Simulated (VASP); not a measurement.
Wanted: the native input for a VASP 6.6.1 run.

* Task: single point
* Functional: PBEsol
* Potentials or basis: VASP PAW PBE potentials, release 64 (W_sv, Bi_d)
* Cutoff: 500 eV
* k mesh: 11 × 11 × 11
* Occupations: fermi-dirac, width 0.05 eV
* Spin: no spin polarisation
* Dipole correction: no
* Further INCAR settings: ALGO = Normal; EDIFF = 1e-06; NBANDS = 22

The structure of BiW (rocksalt type) lies in POSCAR:

```
BiW
1.0
    0.0000000000      2.6709388474      2.6709388474
    2.6709388474      0.0000000000      2.6709388474
    2.6709388474      2.6709388474      0.0000000000
W Bi
1 1
Direct
    0.0000000000      0.0000000000      0.0000000000
    0.5000000000      0.5000000000      0.5000000000
```

These files were run (other wordings do the same):

INCAR

```
ALGO = Normal ; EDIFF = 1E-6
ENCUT = 500 ; GGA = PS
GGA_COMPAT = F ; ISIF = 2
ISMEAR = -1 ; LASPH = T
LCHARG = F ; LREAL = F
LWAVE = F ; NBANDS = 22
NELM = 120 ; PREC = Accurate
SIGMA = 0.05
```

KPOINTS

```
k-points
0
Gamma
  11 11 11
```

Potentials or basis: VASP PAW PBE potentials, release 64 (W_sv, Bi_d).

The run is started by

```console
$ cat potpaw_PBE.64/W_sv/POTCAR potpaw_PBE.64/Bi_d/POTCAR > POTCAR
$ mpirun -np 1 vasp_std > vasp.out
```

Results of the run:

- Pressure: 29.8 GPa
- Band gap on the k mesh: zero (an odd number of electrons rules out a gap without spin polarisation)

Caveat: the cell stands under pressure; the PAW data sets were made with another functional, which shifts forces and pressure a little; spin-orbit coupling is left out, which moves the levels of the heavy elements.

Run time: 37 s on 1 thread of Intel Xeon 8481C, with other jobs on the host, peak memory 0.19 GiB.
